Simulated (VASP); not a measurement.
# Mg3Sb2 (P-3m1) in VASP: notebook, part 2 of 2

VASP 6.6.1. Earlier steps stand in the parts before.

## (4) Single point, PBE (volume scaled by 1.04)

The input, INCAR:

```
SYSTEM = Mg3Sb2
PREC = Accurate
ENCUT = 600
EDIFF = 1E-6
ISMEAR = -1
SIGMA = 0.05
LREAL = .FALSE.
LASPH = .TRUE.
NELM = 120
ALGO = Normal
ISIF = 2
LWAVE = .FALSE.
LCHARG = .FALSE.
GGA = PE
NBANDS = 16
GGA_COMPAT = .FALSE.
```

The input, KPOINTS:

```
regular mesh
0
G
  7 7 4
  0 0 0
```

The input, POSCAR:

```
Mg3Sb2
1.0
    4.6422963883      0.0000000000      0.0000000000
   -2.3211481942      4.0203466041      0.0000000000
    0.0000000000      0.0000000000      7.3393267213
Sb Mg
2 3
Direct
    0.6666666667      0.3333333333      0.7650000000
    0.3333333333      0.6666666667      0.2350000000
    0.0000000000      0.0000000000      0.0000000000
    0.6666666667      0.3333333333      0.3700000000
    0.3333333333      0.6666666667      0.6300000000
```

Potentials or basis: VASP PAW PBE potentials, release 64 (Sb, Mg).

Run with:

```
cat potpaw_PBE.64/Sb/POTCAR potpaw_PBE.64/Mg/POTCAR > POTCAR
mpirun -np 1 vasp_std > vasp.out
```

OUTCAR:

```text
SYSTEM = Mg3Sb2
   PREC = Accurate
   ENCUT = 600
   EDIFF = 1E-6
   ISMEAR = -1
   LREAL = .FALSE.
   LASPH = .TRUE.
   NELM = 120
   ISIF = 2
   GGA = PE

 ion  position               nearest neighbor table
   1  0.667  0.333  0.765-   5 2.86   5 2.86   5 2.86   4 2.90   3 3.19   3 3.19   3 3.19
   2  0.333  0.667  0.235-   4 2.86   4 2.86   4 2.86   5 2.90   3 3.19   3 3.19   3 3.19
   3  0.000  0.000  0.000-   1 3.19   2 3.19   2 3.19   1 3.19   1 3.19   2 3.19
   4  0.667  0.333  0.370-   2 2.86   2 2.86   2 2.86   1 2.90   5 3.29   5 3.29   5 3.29
[... 662 lines left out ...]
  -------------------------------------------------------------------------------------
  Total       -0.8582864     -0.8582864     -0.2672186      0.0000000     -0.0000000     -0.0000000
  in kB      -10.0389952    -10.0389952     -3.1255369      0.0000000     -0.0000000     -0.0000000
  external PRESSURE =      -7.7345091 kB  Pullay stress =       0.0000000 kB

 VOLUME and BASIS-vectors are now :
 -----------------------------------------------------------------------------
  energy-cutoff  :      600.00
  volume of cell :      136.98
      direct lattice vectors                 reciprocal lattice vectors
     4.642296388  0.000000000  0.000000000     0.215410632  0.124367387  0.000000000
    -2.321148194  4.020346604  0.000000000     0.000000000  0.248734773  0.000000000
     0.000000000  0.000000000  7.339326721     0.000000000  0.000000000  0.136252280

 POSITION                                       TOTAL-FORCE (eV/Angst)
 -----------------------------------------------------------------------------------
      2.32115      1.34012      5.61458        -0.000000      0.000000      0.363554
     -0.00000      2.68023      1.72474        -0.000000     -0.000000     -0.363554
      0.00000      0.00000      0.00000         0.000000      0.000000      0.000000
      2.32115      1.34012      2.71555         0.000000     -0.000000     -0.133460
     -0.00000      2.68023      4.62378         0.000000      0.000000      0.133460
 -----------------------------------------------------------------------------------
    total drift:                                0.000000     -0.000000     -0.000000

  FREE ENERGIE OF THE ION-ELECTRON SYSTEM (eV)
  ---------------------------------------------------
  free  energy   TOTEN  =       -14.6063223625 eV

  energy  without entropy=      -14.6056370807  energy(sigma->0) =      -14.60597972
```

stdout:

```text
POSCAR found type information on POSCAR SbMg
 POSCAR found :  2 types and       5 ions
 scaLAPACK will be used
 LDA part: xc-table for (Slater+PW92), standard interpolation
 POSCAR, INCAR and KPOINTS ok, starting setup
 FFT: planning ... GRIDC
 FFT: planning ... GRID_SOFT
 FFT: planning ... GRID
 WAVECAR not read
 entering main loop
```

Run time: 52 s. Hardware: 1 thread of Intel Xeon 6975P-C (Granite Rapids), shared host; peak memory 0.31 GiB.

What came out:

```
Free energy            : -14.6063 eV
Pressure               : -0.8 GPa
Largest force          : 0.364 eV/Å
Band gap on the k mesh : 0.29 eV, indirect (least direct gap 0.96 eV)
```

Forces in eV/Å, atoms in the order of the input:
```
Sb   0.000  0.000  0.364
Sb   0.000  0.000 -0.364
Mg   0.000  0.000  0.000
Mg   0.000  0.000 -0.133
Mg   0.000  0.000  0.133
```

Caveat: spin-orbit coupling is left out, which moves the levels of the heavy elements. A k mesh can miss the band edges.

## (5) Single point, PBE (volume scaled by 1.06)

The input, INCAR:

```
SYSTEM = Mg3Sb2
  PREC = Accurate
  ENCUT = 600
  EDIFF = 1E-6
  ISMEAR = -1
  SIGMA = 0.05
  LREAL = .False.
  LASPH = .True.
  NELM = 120
  ALGO = Normal
  ISIF = 2
  LWAVE = .False.
  LCHARG = .False.
  GGA = PE
  NBANDS = 16
  GGA_COMPAT = .False.
```

The input, KPOINTS:

```
regular mesh
0
Gamma
  7 7 4
  0 0 0
```

POSCAR, as its differences from that of step 4:

```diff
@@ -2,5 +2,5 @@
 1.0
-    4.6422963883      0.0000000000      0.0000000000
-   -2.3211481942      4.0203466041      0.0000000000
-    0.0000000000      0.0000000000      7.3393267213
+    4.6718659523      0.0000000000      0.0000000000
+   -2.3359329762      4.0459545978      0.0000000000
+    0.0000000000      0.0000000000      7.3860752856
 Sb Mg
```

Potentials or basis: VASP PAW PBE potentials, release 64 (Sb, Mg).

Run with:

```
cat potpaw_PBE.64/Sb/POTCAR potpaw_PBE.64/Mg/POTCAR > POTCAR
mpirun -np 1 vasp_std > vasp.out
```

OUTCAR:

```text
SYSTEM = Mg3Sb2
   PREC = Accurate
   ENCUT = 600
   EDIFF = 1E-6
   ISMEAR = -1
   LREAL = .False.
   LASPH = .True.
   NELM = 120
   ISIF = 2
   GGA = PE

 ion  position               nearest neighbor table
   1  0.667  0.333  0.765-   5 2.88   5 2.88   5 2.88   4 2.92   3 3.21   3 3.21   3 3.21
   2  0.333  0.667  0.235-   4 2.88   4 2.88   4 2.88   5 2.92   3 3.21   3 3.21   3 3.21
   3  0.000  0.000  0.000-   1 3.21   2 3.21   1 3.21   2 3.21   1 3.21   2 3.21
   4  0.667  0.333  0.370-   2 2.88   2 2.88   2 2.88   1 2.92   5 3.31   5 3.31   5 3.31
   5  0.333  0.667  0.630-   1 2.88   1 2.88   1 2.88   2 2.92   4 3.31   4 3.31   4 3.31

  LATTYP: Found a hexagonal cell.
 ALAT       =     4.6718659523
 C/A-ratio  =     1.5809690092

  Lattice vectors:

 A1 = (   4.6718659523,   0.0000000000,   0.0000000000)
 A2 = (  -2.3359329762,   4.0459545978,   0.0000000000)
 A3 = (   0.0000000000,   0.0000000000,   7.3860752856)

Analysis of symmetry for initial positions (statically):
=====================================================================
 Subroutine PRICEL returns:
 Original cell was already a primitive cell.

[... 174 lines left out ...]

 E-fermi :   3.9617     XC(G=0):  -8.5523

 val. band max:        3.8725312525   @ k =   0.0000   0.0000   0.0000
 cond. band min:       4.1368428910   @ k =   0.0000   0.4286   0.2500
 fundamental gap:      0.2643116385
 Fermi energy:         3.9616830456

 k-point     1 :       0.0000    0.0000    0.0000
  band No.  band energies     occupation
      1      -6.0447      2.00000
      2      -4.9522      2.00000
      3      -0.7067      2.00000
      4       2.9073      2.00000
      5       2.9073      2.00000
      6       3.5787      1.99906
[... 433 lines left out ...]
      3      -0.5607      2.00000
      4      -0.2897      2.00000
      5       2.2440      2.00000
      6       2.3380      2.00000
[... 8 lines left out ...]
     15       9.5053      0.00000
     16       9.6379      0.00000

 [... further k-points ...]
[... 5 lines left out ...]
  --------------------------------------------------------------------------------------
  -------------------------------------------------------------------------------------
  Total       -1.5165102     -1.5165102     -0.9209255      0.0000000      0.0000000      0.0000000
  in kB      -17.4032685    -17.4032685    -10.5684181      0.0000000      0.0000000      0.0000000
  external PRESSURE =     -15.1249851 kB  Pullay stress =       0.0000000 kB

 VOLUME and BASIS-vectors are now :
 -----------------------------------------------------------------------------
  energy-cutoff  :      600.00
  volume of cell :      139.61
      direct lattice vectors                 reciprocal lattice vectors
     4.671865952  0.000000000  0.000000000     0.214047237  0.123580230  0.000000000
    -2.335932976  4.045954598  0.000000000     0.000000000  0.247160460  0.000000000
     0.000000000  0.000000000  7.386075286     0.000000000  0.000000000  0.135389901

 POSITION                                       TOTAL-FORCE (eV/Angst)
 -----------------------------------------------------------------------------------
      2.33593      1.34865      5.65035         0.000000     -0.000000      0.303930
     -0.00000      2.69730      1.73573        -0.000000      0.000000     -0.303930
      0.00000      0.00000      0.00000         0.000000      0.000000      0.000000
      2.33593      1.34865      2.73285         0.000000      0.000000     -0.125572
     -0.00000      2.69730      4.65323         0.000000     -0.000000      0.125572
 -----------------------------------------------------------------------------------
    total drift:                                0.000000     -0.000000     -0.000000

  FREE ENERGIE OF THE ION-ELECTRON SYSTEM (eV)
  ---------------------------------------------------
  free  energy   TOTEN  =       -14.5874526830 eV

  energy  without entropy=      -14.5866295843  energy(sigma->0) =      -14.58704113
```

OSZICAR:

```text
N       E                     dE             d eps       ncg     rms          rms(c)
DAV:   1     0.455159674689E+02    0.45516E+02   -0.54074E+03   896   0.838E+02
DAV:   2    -0.115817005874E+02   -0.57098E+02   -0.51670E+02  1160   0.117E+02
DAV:   3    -0.151897547402E+02   -0.36081E+01   -0.35686E+01  1272   0.298E+01
DAV:   4    -0.152354599889E+02   -0.45705E-01   -0.45700E-01  1016   0.390E+00
DAV:   5    -0.152362866783E+02   -0.82669E-03   -0.82668E-03  1272   0.594E-01    0.429E+00
DAV:   6    -0.146957827015E+02    0.54050E+00   -0.56282E-01  1072   0.298E+00    0.251E+00
DAV:   7    -0.145884467852E+02    0.10734E+00   -0.39952E-01  1184   0.256E+00    0.102E+00
DAV:   8    -0.145876694012E+02    0.77738E-03   -0.28838E-02   984   0.832E-01    0.120E-01
DAV:   9    -0.145873650294E+02    0.30437E-03   -0.90615E-04  1176   0.172E-01    0.475E-02
DAV:  10    -0.145874619101E+02   -0.96881E-04   -0.23159E-04  1064   0.690E-02    0.243E-02
DAV:  11    -0.145874513399E+02    0.10570E-04   -0.65977E-05  1096   0.328E-02    0.458E-03
DAV:  12    -0.145874526027E+02   -0.12628E-05   -0.55911E-06  1080   0.121E-02    0.225E-03
DAV:  13    -0.145874526830E+02   -0.80325E-07   -0.54956E-07   840   0.383E-03
   1 F= -.14587453E+02 E0= -.14587041E+02  d E =-.823099E-03
```

stdout:

```text
POSCAR found type information on POSCAR SbMg
 POSCAR found :  2 types and       5 ions
 scaLAPACK will be used
 LDA part: xc-table for (Slater+PW92), standard interpolation
 POSCAR, INCAR and KPOINTS ok, starting setup
 FFT: planning ... GRIDC
 FFT: planning ... GRID_SOFT
 FFT: planning ... GRID
 WAVECAR not read
 entering main loop
```

It took 51 s on 1 thread of Intel Xeon 6975P-C (Granite Rapids), shared host; peak memory 0.32 GiB.

Results:

- Free energy: -14.5875 eV
- Pressure: -1.5 GPa
- Largest force: 0.304 eV/Å
- Band gap on the k mesh: 0.26 eV, indirect (least direct gap 0.86 eV)

Forces in eV/Å, atoms in the order of the input:
```
Sb   0.000  0.000  0.304
Sb   0.000  0.000 -0.304
Mg   0.000  0.000  0.000
Mg   0.000  0.000 -0.126
Mg   0.000  0.000  0.126
```

Caveat: spin-orbit coupling is left out, which moves the levels of the heavy elements.

## (6) Overview

```csv
cell,gap on the mesh (eV),pressure (GPa),largest force (eV/Å)
"a = 4.582, b = 4.582, c = 7.244 Å, angles 90.0, 90.0, 120.0°, 5 atoms",0.34,1.0,0.50
"a = 4.612, b = 4.612, c = 7.292 Å, angles 90.0, 90.0, 120.0°, 5 atoms",0.32,0.0,0.43
"a = 4.642, b = 4.642, c = 7.339 Å, angles 90.0, 90.0, 120.0°, 5 atoms",0.29,-0.8,0.36
"a = 4.672, b = 4.672, c = 7.386 Å, angles 90.0, 90.0, 120.0°, 5 atoms",0.26,-1.5,0.30
```

Alike in all rows: task single point; level PBE; potentials or basis VASP PAW PBE potentials, release 64 (Sb, Mg); no spin polarisation; k mesh 7 × 7 × 4; cutoff (eV) 600; smearing fermi-dirac 0.05 eV.

Caveats: spin-orbit coupling is left out, which moves the levels of the heavy elements.

Total energies depend on the potentials used, so only differences within one code and one set of settings carry meaning.
